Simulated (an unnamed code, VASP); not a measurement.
**One calculation of TaN, two programs**

File POSCAR:

```
TaN
1.0
    2.9379988584      0.0000000000      0.0000000000
   -1.4689994292      2.5443816477      0.0000000000
    0.0000000000      0.0000000000      2.8830000000
Ta N
1 1
Direct
    0.3295897449      0.6591794897      0.4943846173
    0.0000000000      0.0000000000      0.0000000000
```

Contents of INCAR.step1:

```
SYSTEM = TaN
ALGO     = Normal         ! electronic algorithm
EDIFF    = 1E-4           ! SCF threshold, eV
ENCUT    = 520            ! plane-wave cutoff, eV
GGA      = PE             ! functional
ISMEAR   = 0              ! smearing method
LASPH    = .TRUE.         ! aspherical terms in the spheres
LCHARG   = .FALSE.        ! write CHGCAR
LREAL    = .FALSE.        ! projectors in reciprocal space
LWAVE    = .TRUE.         ! write WAVECAR
NBANDS   = 15             ! bands
NELM     = 80             ! most SCF steps
PREC     = Accurate       ! precision mode
SIGMA    = 0.15           ! smearing width, eV
```

File INCAR.step2:

```
SYSTEM = TaN
ALGO     = Normal         ! electronic algorithm
EDIFF    = 1E-6           ! SCF threshold, eV
ENCUT    = 520            ! plane-wave cutoff, eV
ISIF     = 2              ! what is computed and relaxed
ISMEAR   = 0              ! smearing method
ISTART   = 1            
LASPH    = .TRUE.         ! aspherical terms in the spheres
LCHARG   = .FALSE.        ! write CHGCAR
LMIXTAU  = .TRUE.       
LREAL    = .FALSE.        ! projectors in reciprocal space
LWAVE    = .FALSE.        ! write WAVECAR
METAGGA  = R2SCAN         ! meta-GGA
NBANDS   = 15             ! bands
NELM     = 80             ! most SCF steps
PREC     = Accurate       ! precision mode
SIGMA    = 0.15           ! smearing width, eV
```

Contents of KPOINTS:

```
k-points
0
G
  18 18 16
  0 0 0
```

Input for the unnamed code:

```yaml
crystal:
  lattice:
    - [2.9379988584, 0.0, 0.0]
    - [-1.4689994292, 2.5443816477, 0.0]
    - [0.0, 0.0, 2.883]
  atoms:
    - { symbol: Ta, position: [0.3295897449, 0.6591794897, 0.4943846173] }
    - { symbol: "N", position: [0.0, 0.0, 0.0] }
basis:
  ecutwfc: 500
kpoints:
  mp_grid: { grid: [18, 18, 16] }
hamiltonian:
  xc: r2scan
scf:
  occupations: { method: gaussian, width: 0.15 }
output:
  forces: true
  stress: true
  eigenvalues: true
```

Change from the starting cell: all Ta atoms moved +0.025 Å, as atom 1 towards its neighbour atom 2 (N) at 2.226 Å.

Alike in both runs: task single point; functional r2SCAN; k mesh 18 × 18 × 16; occupations gaussian, width 0.15 eV; no spin polarisation.

|  | VASP | unnamed code |
| --- | --- | --- |
| version | VASP 6.6.1 | unnamed code |
| potentials or method | VASP PAW PBE potentials, release 64 (Ta_pv, N) | scalar-relativistic, plane waves, PAW |
| plane-wave cutoff (eV) | 520 | 500 |
| valence electrons in the cell | 16 | 18 |

```tsv
	VASP	unnamed code	unnamed code less VASP
gap on the k mesh at the Fermi level (eV)	none	none	-
pressure (GPa)	1.5	-0.1	-1.62
traceless stress, the component that is largest in VASP (GPa)	0.71	0.56	-0.159
rms of the force components (eV/Å)	0.201	0.201	-0.0003
```

VASP's potentials were made for PBE, not for r2SCAN. Atom by atom the forces differ by 0.001 eV/Å (rms over components). A gap of «none» marks a metal or a gap that the smearing closes. VASP's potentials hold 16 valence electrons a cell and the unnamed code's 18, so a difference there can come from the potentials and not from the codes.

Spin-orbit coupling is off throughout.

Cost of the runs:

- unnamed code: 81 s of wall time on 1 thread of an Arm Neoverse V1, started by `dft run input.yaml --threads 1 --pin off --max-ram 2560MiB --backend cpu --events-out ev --progress --plain --runs-dir out`.

Each time is that of a single run on a shared host, so it is rough. A run may also have computed things that aren't shown. The unnamed code was a development build.
